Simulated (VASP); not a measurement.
# Ir (Fm-3m) in VASP: a series of runs

Runs on Ir. Level: LDA. Tasks: single point, relaxation of cell and atoms.

Everything below comes from runs of VASP 6.6.1. Logs are shortened: lines on timing, memory, paths and dates and some standing lists are left out, and cuts for length are marked.

### 1 The cell of the first run

It takes space group Fm-3m (No. 225, cubic). Conventional cell: a = 3.812 Å, b = 3.812 Å, c = 3.812 Å, α = 90.00°, β = 90.00°, γ = 90.00°. Within 3.6 Å of Ir (site symmetry m-3m) lie 12 Ir at 2.70 Å.

### 2 Single point, LDA

File INCAR:

```
SYSTEM = Ir
ALGO = Normal
EDIFF = 1E-6
ENCUT = 500
GGA_COMPAT = .FALSE.
ISIF = 2
ISMEAR = 0
LASPH = .TRUE.
LCHARG = .TRUE.
LELF = .TRUE.
LREAL = .FALSE.
LVHAR = .TRUE.
LWAVE = .FALSE.
NBANDS = 10
NELM = 120
PREC = Accurate
SIGMA = 0.1
```

File KPOINTS:

```
k-points
0
G
  14 14 14
  0 0 0
```

File POSCAR:

```
Ir
1.0
    0.0000000000      1.9058703442      1.9058703442
    1.9058703442      0.0000000000      1.9058703442
    1.9058703442      1.9058703442      0.0000000000
Ir
1
Direct
    0.0000000000      0.0000000000      0.0000000000
```

Potentials or basis: VASP PAW LDA potentials, release 64 (Ir).

The run is started by

```
$ cat potpaw_LDA.64/Ir/POTCAR > POTCAR
$ mpirun -np 1 vasp_std > vasp.out
```

OUTCAR:

```text
SYSTEM = Ir
   EDIFF = 1E-6
   ENCUT = 500
   ISIF = 2
   ISMEAR = 0
   LASPH = .TRUE.
   LREAL = .FALSE.
   NELM = 120
   PREC = Accurate

 ion  position               nearest neighbor table
   1  0.000  0.000  0.000-

  LATTYP: Found a face centered cubic cell.
 ALAT       =     3.8117406884

  Lattice vectors:

 A1 = (   0.0000000000,   1.9058703442,   1.9058703442)
 A2 = (   1.9058703442,   0.0000000000,   1.9058703442)
 A3 = (   1.9058703442,   1.9058703442,   0.0000000000)

Analysis of symmetry for initial positions (statically):
=====================================================================
 Subroutine PRICEL returns:
 Original cell was already a primitive cell.

 Routine SETGRP: Setting up the symmetry group for a
 face centered cubic supercell.

 Subroutine GETGRP returns: Found 48 space group operations
 (whereof 48 operations were pure point group operations)
 out of a pool of 48 trial point group operations.

The static configuration has the point symmetry O_h .

Analysis of symmetry for dynamics (positions and initial velocities):
=====================================================================
 Subroutine PRICEL returns:
 Original cell was already a primitive cell.

 Routine SETGRP: Setting up the symmetry group for a
 face centered cubic supercell.

 Subroutine GETGRP returns: Found 48 space group operations
 (whereof 48 operations were pure point group operations)
 out of a pool of 48 trial point group operations.

The dynamic configuration has the point symmetry O_h .

 Subroutine INISYM returns: Found 48 space group operations
 (whereof 48 operations are pure point group operations),
 and found     1 'primitive' translations

----------------------------------------------------------------------------------------

                                     Primitive cell

  volume of cell :      13.8455

  direct lattice vectors                    reciprocal lattice vectors
     0.000000000  1.905870344  1.905870344    -0.262347332  0.262347332  0.262347332
     1.905870344  0.000000000  1.905870344     0.262347332 -0.262347332  0.262347332
     1.905870344  1.905870344  0.000000000     0.262347332  0.262347332 -0.262347332

  length of vectors
     2.695307689  2.695307689  2.695307689     0.454398908  0.454398908  0.454398908

  position of ions in fractional coordinates (direct lattice)
     0.000000000  0.000000000  0.000000000

  ion indices of the primitive-cell ions
   primitive index   ion index
                 1           1

----------------------------------------------------------------------------------------

 KPOINTS: k-points

Automatic generation of k-mesh.
 Grid dimensions read from file:
 generate k-points for:   14   14   14

 Generating k-lattice:

  Cartesian coordinates                     Fractional coordinates (reciprocal lattice)
    -0.018739095  0.018739095  0.018739095     0.071428571  0.000000000  0.000000000
     0.018739095 -0.018739095  0.018739095     0.000000000  0.071428571  0.000000000
     0.018739095  0.018739095 -0.018739095     0.000000000  0.000000000  0.071428571

  Length of vectors
     0.032457065  0.032457065  0.032457065

  Shift w.r.t. Gamma in fractional coordinates (k-lattice)
     0.000000000  0.000000000  0.000000000

 Subroutine IBZKPT returns following result:
 ===========================================

 Found    104 irreducible k-points:

 Following reciprocal coordinates:
            Coordinates               Weight
  0.000000  0.000000  0.000000      1.000000
  0.071429  0.000000  0.000000      8.000000
  0.142857  0.000000  0.000000      8.000000
  0.214286  0.000000  0.000000      8.000000
  0.285714  0.000000  0.000000      8.000000
  0.357143  0.000000  0.000000      8.000000
[... 16 lines left out ...]
  0.214286  0.142857  0.000000     24.000000
  0.285714  0.142857  0.000000     24.000000
 [... further k-points ...]
   k-points           NKPTS =    104   k-points in BZ     NKDIM =    104   number of bands    NBANDS=     10
   number of dos      NEDOS =    301   number of ions     NIONS =      1
   total plane-waves  NPLWV =   8000
   dimension x,y,z NGX =    20 NGY =   20 NGZ =   20
   dimension x,y,z NGXF=    40 NGYF=   40 NGZF=   40
   ions per type =               1
   NGX,Y,Z   is equivalent  to a cutoff of  12.34, 12.34, 12.34 a.u.
   NGXF,Y,Z  is equivalent  to a cutoff of  24.67, 24.67, 24.67 a.u.
 SYSTEM =  Ir
   PREC   = accura    normal or accurate (medium, high low for compatibility)
   ISTART =      0    job   : 0-new  1-cont  2-samecut
   ICHARG =      2    charge: 1-file 2-atom 10-const
   ISPIN  =      1    spin polarized calculation?
   LNONCOLLINEAR =      F non collinear calculations
   LSORBIT =      F    spin-orbit coupling
   LASPH  =      T    aspherical Exc in radial PAW
   ENCUT  =  500.0 eV  36.75 Ry    6.06 a.u.   4.91  4.91  4.91*2*pi/ulx,y,z
   NELM   =    120;   NELMIN=  2; NELMDL= -5     # of ELM steps
   EDIFF  = 0.1E-05   stopping-criterion for ELM
   LREAL  =      F    real-space projection
   EDIFFG = 0.1E-04   stopping-criterion for IOM
   NSW    =      0    number of steps for IOM
   IBRION =     -1    ionic relax: 0-MD 1-quasi-New 2-CG
   NFREE  =      0    steps in history (QN), initial steepest desc. (CG)
   ISIF   =      2    stress and relaxation
   ISYM   =      2    0-nonsym 1-usesym 2-fastsym
   POTIM  = 0.5000    time-step for ionic-motion
   TEBEG  =    0.0;   TEEND  =   0.0 temperature during run
   PSTRESS=    0.0 pullay stress
   NELECT =       9.0000    total number of electrons
   NUPDOWN=      -1.0000    fix difference up-down
   EMIN   =  10.00;   EMAX   =-10.00  energy-range for DOS
   EFERMI =   0.00;   METHOD = LEGACY
   ISMEAR =     0;   SIGMA  =   0.10  broadening in eV -4-tet -1-fermi 0-gaus
   EFERMI_NEDOS =   21; number of points for ismear=-14 and -15
   IALGO  =     38    algorithm
   IMIX   =      4    mixing-type and parameters
     AMIX     =   0.40;   BMIX     =  1.00
     AMIX_MAG =   1.60;   BMIX_MAG =  1.00
  volume/ion in A,a.u.               =      13.85        93.43
  Fermi-wavevector in a.u.,A,eV,Ry     =   1.418140  2.679895 27.362948  2.011120
  Thomas-Fermi vector in A             =   2.539296
   LORBIT       =      0    0 simple, 1 ext, 2 COOP (PROOUT), +10 PAW based schemes
   GGA     = CA    functional components
   LHFCALC =     F    Hartree Fock is set to
   AEXX    =    0.0000 exact exchange contribution
   IVDW    =     0    specifies the selected vdW correction
   LEPSILON=     F    determine dielectric tensor
   LRPA    =     F    only Hartree local field effects (RPA)
 non-spin polarized calculation
 Gauss-broadening in eV      SIGMA  =   0.10
  energy-cutoff  :      500.00
  volume of cell :       13.85
 maximum number of plane-waves:       362
   NGX =  9   NGY =  9   NGZ =  9

 number of electron       9.0000001 magnetization

 Free energy of the ion-electron system (eV)
  ---------------------------------------------------
  ext. energy  EPLUGINS =         0.00000000
  ---------------------------------------------------
  free energy    TOTEN  =       -10.31724116 eV

  energy without entropy =      -10.30945703  energy(sigma->0) =      -10.31334909

 E-fermi :  10.5806     XC(G=0): -14.2646

 val. band max:       10.5778015213   @ k =   0.3571   0.3571   0.0000
 cond. band min:      10.5889483119   @ k =  -0.2143   0.3571   0.1429
 fundamental gap:      0.0111467906
 Fermi energy:        10.5805951300

 k-point     1 :       0.0000    0.0000    0.0000
  band No.  band energies     occupation
      1      -0.6444      2.00000
      2       6.6457      2.00000
      3       6.6457      2.00000
      4       6.6457      2.00000
      5       9.4655      2.00000
      6       9.4655      2.00000
      7      24.9931      0.00000
      8      30.6609      0.00000
      9      30.6609      0.00000
     10      30.6609      0.00000

 k-point     2 :       0.0714    0.0000    0.0000
  band No.  band energies     occupation
      1      -0.4125      2.00000
      2       6.5227      2.00000
      3       6.7464      2.00000
      4       6.7464      2.00000
      5       9.4003      2.00000
      6       9.4003      2.00000
      7      25.3970      0.00000
      8      29.5361      0.00000
      9      31.0479      0.00000
     10      31.0479      0.00000

 k-point     3 :       0.1429    0.0000    0.0000
  band No.  band energies     occupation
      1       0.2399      2.00000
      2       6.2441      2.00000
      3       6.9812      2.00000
      4       6.9812      2.00000
      5       9.2969      2.00000
      6       9.2969      2.00000
      7      26.4128      0.00000
      8      27.6130      0.00000
      9      32.1508      0.00000
     10      32.1508      0.00000

 k-point     4 :       0.2143    0.0000    0.0000
  band No.  band energies     occupation
      1       1.1497      2.00000
      2       6.0673      2.00000
      3       7.1327      2.00000
      4       7.1327      2.00000
      5       9.4202      2.00000
      6       9.4202      2.00000
      7      25.5418      0.00000
      8      27.5673      0.00000
      9      33.7895      0.00000
     10      33.7895      0.00000
[... 222 lines left out ...]
 k-point    22 :       0.1429    0.1429    0.0000
  band No.  band energies     occupation
      1       0.5447      2.00000
      2       5.7906      2.00000
      3       7.3474      2.00000
      4       7.3474      2.00000
      5       8.4783      2.00000
      6       9.8249      2.00000
      7      27.0473      0.00000
      8      28.9377      0.00000
      9      30.9143      0.00000
     10      30.9143      0.00000

 k-point    23 :       0.2143    0.1429    0.0000
  band No.  band energies     occupation
      1       1.2620      2.00000
      2       5.4391      2.00000
      3       7.4834      2.00000
      4       7.6765      2.00000
      5       8.3926      2.00000
      6      10.0292      2.00000
      7      27.7155      0.00000
      8      28.1620      0.00000
      9      30.9710      0.00000
     10      31.5387      0.00000

 k-point    24 :       0.2857    0.1429    0.0000
  band No.  band energies     occupation
      1       2.1517      2.00000
      2       5.2635      2.00000
      3       7.0415      2.00000
      4       7.8076      2.00000
      5       9.2087      2.00000
      6      10.4433      1.94783
      7      25.7694      0.00000
      8      28.6953      0.00000
      9      30.9293      0.00000
     10      31.8677      0.00000

 [... further k-points ...]

------------------------ aborting loop because EDIFF is reached ----------------------------------------

  FORCE on cell =-STRESS in cart. coord.  units (eV):
  Direction    XX          YY          ZZ          XY          YZ          ZX
  --------------------------------------------------------------------------------------
  -------------------------------------------------------------------------------------
  Total        0.2226424      0.2226424      0.2226424      0.0000000      0.0000000      0.0000000
  in kB       25.7637073     25.7637073     25.7637073      0.0000000      0.0000000      0.0000000
  external PRESSURE =      25.7637073 kB  Pullay stress =       0.0000000 kB

 VOLUME and BASIS-vectors are now :
 -----------------------------------------------------------------------------
  energy-cutoff  :      500.00
  volume of cell :       13.85
      direct lattice vectors                 reciprocal lattice vectors
     0.000000000  1.905870344  1.905870344    -0.262347332  0.262347332  0.262347332
     1.905870344  0.000000000  1.905870344     0.262347332 -0.262347332  0.262347332
     1.905870344  1.905870344  0.000000000     0.262347332  0.262347332 -0.262347332

 POSITION                                       TOTAL-FORCE (eV/Angst)
 -----------------------------------------------------------------------------------
      0.00000      0.00000      0.00000         0.000000      0.000000      0.000000
 -----------------------------------------------------------------------------------
    total drift:                                0.000000     -0.000000     -0.000000

  FREE ENERGIE OF THE ION-ELECTRON SYSTEM (eV)
  ---------------------------------------------------
  free  energy   TOTEN  =       -10.3172411594 eV

  energy  without entropy=      -10.3094570306  energy(sigma->0) =      -10.31334909
```

Wall time 18 s (1 thread of Intel Xeon 8259CL, shared host); peak memory 0.13 GiB.

Results:

```
Free energy            : -10.3172 eV
Pressure               : 2.6 GPa
Band gap on the k mesh : zero (an odd number of electrons rules out a gap without spin polarisation)
```

Levels at points of the mesh, in eV from the Fermi level:
```
           k point  band 1  band 2  band 3  band 4  band 5  band 6  band 7  band 8
(0.00, 0.00, 0.00)  -11.22   -3.93   -3.93   -3.93   -1.12   -1.12   14.41   20.08
(0.50, 0.00, 0.00)   -8.23   -4.03   -4.03   -0.66    1.05    1.05    7.60   13.96
(0.50, 0.50, 0.00)   -8.06   -7.49    1.04    1.64    1.64    1.85   10.93   11.92
```

Caveat: spin-orbit coupling is left out, which moves the levels of the heavy elements.

(Part 1 of 2 ends here.)

The gap in the log of VASP goes by the Fermi energy; the results here count the filled bands.